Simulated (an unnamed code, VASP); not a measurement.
## One calculation of MoS2, two programs

The input INCAR:

```
SYSTEM = MoS2
ALGO     = Normal         ! electronic algorithm
EDIFF    = 1E-8           ! SCF threshold, eV
ENCUT    = 520            ! plane-wave cutoff, eV
GGA      = PS             ! functional
ISIF     = 2              ! what is computed and relaxed
ISMEAR   = -1             ! smearing method
LASPH    = .True.         ! aspherical terms in the spheres
LCHARG   = .False.        ! write CHGCAR
LEFG     = .True.       
LREAL    = .False.        ! projectors in reciprocal space
LWAVE    = .False.        ! write WAVECAR
NBANDS   = 20             ! bands
NELM     = 60             ! most SCF steps
PREC     = Accurate       ! precision mode
SIGMA    = 0.05           ! smearing width, eV
```

The input KPOINTS:

```
k-points
0
Gamma
  13 13 13
  0 0 0
```

The input POSCAR:

```
MoS2
1.0
    1.5498703497      0.8948180636      6.1233300000
   -1.5498703497      0.8948180636      6.1233300000
    0.0000000000     -1.7896361271      6.1233300000
Mo S
1 2
Direct
    0.0000000000      0.0000000000      0.0000000000
    0.7484000000      0.7484000000      0.7484000000
    0.5849000000      0.5849000000      0.5849000000
```

Input for the unnamed code:

```yaml
crystal:
  lattice:
    - [1.5498703497, 0.8948180636, 6.12333]
    - [-1.5498703497, 0.8948180636, 6.12333]
    - [0.0, -1.7896361271, 6.12333]
  atoms:
    - { symbol: Mo, position: [0.0, 0.0, 0.0] }
    - { symbol: S, position: [0.7484, 0.7484, 0.7484] }
    - { symbol: S, position: [0.5849, 0.5849, 0.5849] }
kpoints:
  mp_grid: { grid: [13, 13, 13] }
scf:
  occupations: { method: fermi_dirac, width: 0.05 }
hamiltonian:
  xc: pbesol
  pseudopotentials: { kind: all_electron, datasets: crystal }
output:
  forces: true
  stress: true
  eigenvalues: true
  efg: { contact_densities: true }
```

Change from the starting cell: equal xx and yy strain of -2 %, crystal datasets.

Alike in both runs: task electric field gradients; functional PBEsol; k mesh 13 × 13 × 13; occupations fermi-dirac, width 0.05 eV; no spin polarisation.

```csv
,VASP,unnamed code
version,VASP 6.6.1,unnamed code
potentials or method,"VASP PAW PBE potentials, release 64 (Mo_sv, S), cutoff 520 eV","all-electron PAW with datasets made for the crystal, scalar-relativistic"
```

```tsv
	VASP	unnamed code	unnamed code less VASP
pressure (GPa)	11.4	11.5	+0.06
traceless stress, the component that is largest in VASP (GPa)	3.35	3.37	+0.024
rms of the force components (eV/Å)	0.718	0.720	+0.0022
size of Vzz on the site where it differs most (V/Å²)	92.1	88.7	-3.39
```

VASP's potentials were made for PBE, not for PBEsol. Atom by atom the forces differ by 0.002 eV/Å (rms over components). The unnamed code ran all-electron here, and VASP with PAW potentials.

Run times:

- unnamed code: 60 s of wall time on 1 thread of an Intel Xeon Platinum 8488C (Sapphire Rapids), started by `dft run input.yaml --threads 1 --pin off --max-ram 6144MiB --backend cpu --events-out ev --progress --plain --runs-dir out`.

Each run was timed once on a shared host, so it is rough. A time includes anything else that the run computed. The unnamed code was a development build.
